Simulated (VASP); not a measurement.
# Y2TaN3 (P4/mmm) in VASP: single point with PBE

Aim: the single point of Y2TaN3 with PBE.

All numbers are computed with VASP 6.6.1; they aren't measurements. Logs are shortened: lines on timing, memory, paths and dates and some standing lists are left out, and cuts for length are marked.

## (1) The cell of the first run

Symmetry: P4/mmm, No. 123, tetragonal system. The conventional cell has a = 3.925 Å, b = 3.925 Å, c = 8.338 Å, α = 90.00°, β = 90.00°, γ = 90.00°. Within 3.0 Å of Y (site symmetry 4/mmm) lie 6 N at 2.27 to 2.78 Å. Y (site symmetry 4/mmm) has 4 Ta at 2.78 Å and 8 N at 3.37 Å within 3.7 Å. Ta (site symmetry 4/mmm) has 2 N at 1.90 Å within 2.5 Å. Within 2.5 Å of N (site symmetry 4mm) lie 1 Ta at 1.90 Å and 1 Y at 2.27 Å. Within 3.7 Å of N (site symmetry 4/mmm) lie 4 Y at 2.78 Å and 8 N at 3.58 Å.

## (2) Single point, PBE, collinear spin

Contents of POSCAR:

```
Y2TaN3
1.0
    3.9252806881      0.0000000000      0.0000000000
    0.0000000000      3.9252806881      0.0000000000
    0.0000000000      0.0000000000      8.3382798186
Y Ta N
2 1 3
Direct
    0.0000000000      0.0000000000      0.0000000000
    0.5000000000      0.5000000000      0.5000000000
    0.0000000000      0.0000000000      0.5000000000
    0.0000000000      0.0000000000      0.7283039157
    0.0000000000      0.0000000000      0.2716960843
    0.5000000000      0.5000000000      0.0000000000
```

Contents of INCAR.step1:

```
SYSTEM = Y2TaN3
PREC = Accurate
ENCUT = 520
EDIFF = 1E-6
ISMEAR = 0
SIGMA = 0.1
LREAL = .FALSE.
LASPH = .TRUE.
NELM = 200
ALGO = Normal
ISIF = 2
LWAVE = .FALSE.
LCHARG = .TRUE.
ISPIN = 2
MAGMOM = 0 0 0 -0.15 -0.15 1.17
LMAXMIX = 4
GGA = PE
NBANDS = 37
GGA_COMPAT = .FALSE.
NEDOS = 2001
LORBIT = 11
KPAR = 4
```

Contents of KPOINTS.step1:

```
regular mesh
0
G
  10 10 6
  0 0 0
```

Contents of INCAR.step2:

```
SYSTEM = Y2TaN3
PREC = Accurate
ENCUT = 520
EDIFF = 1E-6
ISMEAR = -5
SIGMA = 0.1
LREAL = .FALSE.
LASPH = .TRUE.
NELM = 200
ALGO = Normal
ISIF = 2
LWAVE = .FALSE.
LCHARG = .FALSE.
ISPIN = 2
MAGMOM = 0 0 0 -0.15 -0.15 1.17
LORBIT = 11
LMAXMIX = 4
GGA = PE
NEDOS = 2001
ICHARG = 11
GGA_COMPAT = .FALSE.
KPAR = 4
```

Contents of KPOINTS.step2:

```
regular mesh
0
G
  15 15 9
  0 0 0
```

Potentials or basis: VASP PAW PBE potentials, release 64 (Y_sv, Ta_pv, N).

The run is started by

```bash
> cat potpaw_PBE.64/Y_sv/POTCAR potpaw_PBE.64/Ta_pv/POTCAR potpaw_PBE.64/N/POTCAR > POTCAR
> cp INCAR.step1 INCAR
> cp KPOINTS.step1 KPOINTS
> mpirun -np 4 vasp_std > vasp.out
> cp INCAR.step2 INCAR
> cp KPOINTS.step2 KPOINTS
> mpirun -np 4 vasp_std > vasp.out
```

OUTCAR:

```text
SYSTEM = Y2TaN3
   PREC = Accurate
   ENCUT = 520
   EDIFF = 1E-6
   ISMEAR = -5
   LREAL = .FALSE.
   LASPH = .TRUE.
   NELM = 200
   ISIF = 2
   ISPIN = 2
   LORBIT = 11
   GGA = PE
   ICHARG = 11

 ion  position               nearest neighbor table
   1  0.000  0.000  0.000-   4 2.27   5 2.27   6 2.78   6 2.78   6 2.78   6 2.78
   2  0.500  0.500  0.500-   3 2.78   3 2.78   3 2.78   3 2.78
   3  0.000  0.000  0.500-   4 1.90   5 1.90   2 2.78   2 2.78   2 2.78   2 2.78
   4  0.000  0.000  0.728-   3 1.90   1 2.27
   5  0.000  0.000  0.272-   3 1.90   1 2.27
   6  0.500  0.500  0.000-   1 2.78   1 2.78   1 2.78   1 2.78

  LATTYP: Found a simple tetragonal cell.
 ALAT       =     3.9252806881
 C/A-ratio  =     2.1242505903

  Lattice vectors:

 A1 = (   3.9252806881,   0.0000000000,   0.0000000000)
 A2 = (   0.0000000000,   3.9252806881,   0.0000000000)
 A3 = (   0.0000000000,   0.0000000000,   8.3382798186)

Analysis of symmetry for initial positions (statically):
=====================================================================
 Subroutine PRICEL returns:
 Original cell was already a primitive cell.

 Routine SETGRP: Setting up the symmetry group for a
 simple tetragonal supercell.

 Subroutine GETGRP returns: Found 16 space group operations
 (whereof 16 operations were pure point group operations)
 out of a pool of 16 trial point group operations.

The static configuration has the point symmetry D_4h.

Analysis of symmetry for dynamics (positions and initial velocities):
=====================================================================
 Subroutine PRICEL returns:
 Original cell was already a primitive cell.

 Routine SETGRP: Setting up the symmetry group for a
 simple tetragonal supercell.

 Subroutine GETGRP returns: Found 16 space group operations
 (whereof 16 operations were pure point group operations)
 out of a pool of 16 trial point group operations.

The dynamic configuration has the point symmetry D_4h.

Analysis of structural, dynamic, and magnetic symmetry:
=====================================================================
 Subroutine PRICEL returns:
 Original cell was already a primitive cell.

 Routine SETGRP: Setting up the symmetry group for a
 simple tetragonal supercell.

 Subroutine GETGRP returns: Found 16 space group operations
 (whereof 16 operations were pure point group operations)
 out of a pool of 16 trial point group operations.

The overall configuration has the point symmetry D_4h.

 Subroutine INISYM returns: Found 16 space group operations
[... 147 lines left out ...]
 Free energy of the ion-electron system (eV)
  ---------------------------------------------------
  ext. energy  EPLUGINS =         0.00000000
  ---------------------------------------------------
  free energy    TOTEN  =       -46.11840275 eV

  energy without entropy =      -46.11840275  energy(sigma->0) =      -46.11840275

 E-fermi :   1.3105     XC(G=0):  -9.2419

 val. band max:        1.3343819066   @ k =   0.4000   0.2667   0.3333
 cond. band min:       1.2952770370   @ k =   0.2000   0.1333   0.1111
 fundamental gap:     -0.0391048696
 Fermi energy:         1.3105169888

 spin component 1

 k-point     1 :       0.0000    0.0000    0.0000
  band No.  band energies     occupation
      1     -41.0710      1.00000
      2     -40.0311      1.00000
      3     -32.3624      1.00000
      4     -32.3624      1.00000
      5     -32.1636      1.00000
      6     -21.1672      1.00000
[... 733 lines left out ...]
     27       3.7041      0.00000
     28       3.7780      0.00000

 [... further k-points ...]

 spin component 2

 k-point     1 :       0.0000    0.0000    0.0000
  band No.  band energies     occupation
      1     -41.0710      1.00000
      2     -40.0312      1.00000
      3     -32.3623      1.00000
      4     -32.3623      1.00000
      5     -32.1637      1.00000
      6     -21.1671      1.00000
[... 733 lines left out ...]
     27       3.7054      0.00000
     28       3.7962      0.00000

 [... further k-points ...]

------------------------ aborting loop because EDIFF is reached ----------------------------------------

  FORCE on cell =-STRESS in cart. coord.  units (eV):
  Direction    XX          YY          ZZ          XY          YZ          ZX
  --------------------------------------------------------------------------------------
  -------------------------------------------------------------------------------------
  Total       -1.5773236     -1.5773236      1.6972717      0.0000000      0.0000000      0.0000000
  in kB      -19.6704133    -19.6704133     21.1662565      0.0000000      0.0000000      0.0000000
  external PRESSURE =      -6.0581901 kB  Pullay stress =       0.0000000 kB

 VOLUME and BASIS-vectors are now :
 -----------------------------------------------------------------------------
  energy-cutoff  :      520.00
  volume of cell :      128.47
      direct lattice vectors                 reciprocal lattice vectors
     3.925280688  0.000000000  0.000000000     0.254758852  0.000000000  0.000000000
     0.000000000  3.925280688  0.000000000     0.000000000  0.254758852  0.000000000
     0.000000000  0.000000000  8.338279819     0.000000000  0.000000000  0.119928813

 POSITION                                       TOTAL-FORCE (eV/Angst)
 -----------------------------------------------------------------------------------
      0.00000      0.00000      0.00000         0.000000     -0.000000      0.000000
      1.96264      1.96264      4.16914         0.000000     -0.000000      0.000000
      0.00000      0.00000      4.16914         0.000000     -0.000000      0.000000
      0.00000      0.00000      6.07280         0.000000      0.000000      0.023072
      0.00000      0.00000      2.26548         0.000000      0.000000     -0.023072
      1.96264      1.96264      0.00000         0.000000     -0.000000      0.000000
 -----------------------------------------------------------------------------------
    total drift:                                0.000000      0.000000     -0.000000

  FREE ENERGIE OF THE ION-ELECTRON SYSTEM (eV)
  ---------------------------------------------------
  free  energy   TOTEN  =       -46.1184027533 eV

  energy  without entropy=      -46.1184027533  energy(sigma->0) =      -46.11840275

 total charge

# of ion       s       p       d       f       tot
--------------------------------------------------
    1        2.172   6.328   0.821   0.066   9.388
    2        2.269   6.233   1.236   0.037   9.775
    3        0.457   6.233   2.599   0.000   9.290
    4        1.304   2.294   0.000   0.000   3.599
    5        1.304   2.294   0.000   0.000   3.599
    6        1.292   2.112   0.000   0.000   3.403
--------------------------------------------------
tot          8.799  25.495   4.656   0.103  39.054

 magnetization (x)

# of ion       s       p       d       f       tot
--------------------------------------------------
    1        0.000  -0.000   0.000  -0.000  -0.000
    2        0.000   0.000   0.000   0.000   0.000
    3        0.000  -0.000   0.000   0.000  -0.000
    4       -0.000  -0.001   0.000   0.000  -0.001
    5       -0.000  -0.001   0.000   0.000  -0.001
    6        0.000  -0.000   0.000   0.000  -0.000
--------------------------------------------------
tot         -0.000  -0.002   0.000  -0.000  -0.002
```

OUTCAR.step1:

```text
SYSTEM = Y2TaN3
   PREC = Accurate
   ENCUT = 520
   EDIFF = 1E-6
   ISMEAR = 0
[... 2159 lines left out ...]
    6        1.292   2.122   0.000   0.000   3.413
--------------------------------------------------
tot          8.798  25.521   4.628   0.104  39.052

 magnetization (x)

# of ion       s       p       d       f       tot
--------------------------------------------------
    1        0.000  -0.000   0.000  -0.000  -0.000
    2        0.000   0.000   0.000   0.000   0.000
    3        0.000  -0.000   0.000   0.000  -0.000
    4       -0.000  -0.001   0.000   0.000  -0.001
    5       -0.000  -0.001   0.000   0.000  -0.001
    6        0.000  -0.001   0.000   0.000  -0.000
--------------------------------------------------
tot         -0.000  -0.003   0.000  -0.000  -0.003
```

OSZICAR.step1:

```text
N       E                     dE             d eps       ncg     rms          rms(c)
DAV:   1     0.315252017647E+03    0.31525E+03   -0.23882E+04 12440   0.123E+03
DAV:   2    -0.295471950903E+02   -0.34480E+03   -0.32421E+03 15100   0.325E+02
DAV:   3    -0.551572389315E+02   -0.25610E+02   -0.24935E+02 18522   0.742E+01
[... 40 lines left out ...]
DAV:  44    -0.461306137920E+02    0.15728E-04   -0.17465E-06 11370   0.775E-03    0.560E-02
DAV:  45    -0.461306886914E+02   -0.74899E-04   -0.30984E-05 12715   0.300E-02    0.376E-02
DAV:  46    -0.461307424038E+02   -0.53712E-04   -0.44278E-05 12698   0.336E-02    0.220E-02
DAV:  47    -0.461307546138E+02   -0.12210E-04   -0.12287E-05 13579   0.150E-02    0.180E-02
DAV:  48    -0.461307554586E+02   -0.84481E-06   -0.32297E-07 10533   0.262E-03
   1 F= -.46130755E+02 E0= -.46113957E+02  d E =-.335967E-01  mag=    -0.0025
```

It took 26 min on 4 MPI ranks of Oxide Virtual Turin-like, shared host; peak memory 1 GiB.

What came out:

```
Net moment                                            : 0.00 μB per cell
Valence electrons inside the program's atomic spheres : Y 9.39, 9.78; Ta 9.29; N 3.60, 3.40 (each value once)
```

Levels at points of the mesh, in eV from the Fermi level:
Spin up:
```csv
k point,band 22,band 23,band 24,band 25,band 26,band 27
"(0.00, 0.00, 0.00)",-0.53,-0.47,0.27,0.27,0.32,2.44
```
Spin down:
```csv
k point,band 20,band 21,band 22,band 23,band 24,band 25,band 26,band 27,band 28
"(0.00, 0.00, 0.00)",-1.47,-0.53,-0.53,-0.47,0.27,0.27,0.31,2.44,2.52
```

Caveat: spin-orbit coupling is left out, which moves the levels of the heavy elements.
